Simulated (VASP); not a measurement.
Here is a VASP 6.6.1 calculation.

The input INCAR:

```
SYSTEM = BaAuS
ALGO = Normal
EDIFF = 1E-6
ENCUT = 540
GGA = PE
GGA_COMPAT = .False.
ISIF = 2
ISMEAR = -1
LASPH = .True.
LCHARG = .False.
LREAL = .False.
LWAVE = .False.
NBANDS = 44
NELM = 120
PREC = Accurate
SIGMA = 0.1
```

The input KPOINTS:

```
k-points
0
Gamma
  4 4 3
  0 0 0
```

The input POSCAR:

```
BaAuS
1.0
    3.0151857948      4.6902485596      0.0000000000
    3.0151857948     -4.6902485596      0.0000000000
    0.0000000000      0.0000000000     -5.8833903529
Ba Au S
2 2 2
Direct
    0.3413291959      0.6586708041      0.7500000000
    0.6586708041      0.3413291959      0.2500000000
    0.0000000000      0.0000000000      0.0000000000
    0.0000000000      0.0000000000      0.5000000000
    0.7431172870      0.2568827130      0.7500000000
    0.2568827130      0.7431172870      0.2500000000
```

Potentials or basis: VASP PAW PBE potentials, release 64 (Ba_sv, Au_sv_GW, S).

Launch:

```sh
$ cat potpaw_PBE.64/Ba_sv/POTCAR potpaw_PBE.64/Au_sv_GW/POTCAR potpaw_PBE.64/S/POTCAR > POTCAR
$ mpirun -np 1 vasp_std > vasp.out
```

Task: What does it give for the largest force?

Result: 0.055 eV/Å.

Task: What does it give for the pressure?

Result: 0.4 GPa.

Task: What does it give for the band gap on the k mesh?

Result: Zero (bands 35 and 36 overlap by 1.17 eV).

Stress tensor (GPa, compression positive):
```
0.54 0.00 0.00
0.00 0.14 0.00
0.00 0.00 0.67
```

Caveat: spin-orbit coupling is left out, which moves the levels of the heavy elements.

Cost: the PBE single point behind this (6 atoms in its input) took 2 min (wall time) on one MPI rank of Intel Xeon Platinum 8488C (Sapphire Rapids). The host was shared with other jobs.
